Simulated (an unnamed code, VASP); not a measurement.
# One calculation of CsCl, two programs

File INCAR:

```
ALGO = Normal
EDIFF = 1E-8
ENCUT = 400
GGA = PE
GGA_COMPAT = False
ISIF = 2
ISMEAR = -1
LASPH = True
LCHARG = False
LEFG = True
LREAL = False
LWAVE = False
NBANDS = 15
NELM = 120
PREC = Accurate
SIGMA = 0.02
```

File KPOINTS:

```
k-points
0
Gamma
  6 6 6
```

Contents of POSCAR:

```
CsCl
1.0
    0.0000000000      3.5390095800      3.5390095800
    3.5390095800      0.0000000000      3.5390095800
    3.5390095800      3.5390095800      0.0000000000
Cs Cl
1 1
Direct
    0.0000000000      0.0000000000      0.0000000000
    0.5000000000      0.5000000000      0.5000000000
```

Input for the unnamed code:

```yaml
crystal:
  lattice:
    - [0.0, 3.53900958, 3.53900958]
    - [3.53900958, 0.0, 3.53900958]
    - [3.53900958, 3.53900958, 0.0]
  atoms:
    - { symbol: Cs, position: [0.0, 0.0, 0.0] }
    - { symbol: Cl, position: [0.5, 0.5, 0.5] }
kpoints:
  mp_grid: { grid: [6, 6, 6] }
scf:
  occupations: { method: fermi_dirac, width: 0.02 }
hamiltonian:
  xc: pbe
  pseudopotentials: { kind: paw }
output:
  forces: true
  stress: true
  eigenvalues: true
  efg: { contact_densities: true }
```

Change from the starting cell: volume scaled by 1.025, PAW files.

Alike in both runs: task electric field gradients; functional PBE; k mesh 6 × 6 × 6; occupations fermi-dirac, width 0.02 eV; no spin polarisation.

|  | VASP | unnamed code |
| --- | --- | --- |
| version | VASP 6.6.1 | unnamed code |
| potentials or method | VASP PAW PBE potentials, release 64 (Cs_sv, Cl) | PAW with the unnamed code's default frozen-core files, scalar-relativistic |
| plane-wave cutoff (eV) | 400 | 420 |
| valence electrons in the cell | 16 | 16 |

|  | VASP | unnamed code | unnamed code less VASP |
| --- | --- | --- | --- |
| gap on the k mesh at the Fermi level (eV) | 4.83 | 4.84 | +0.010 |
| pressure (GPa) | 0.0 | 0.0 | 0.00 |

Spin-orbit coupling is off throughout.
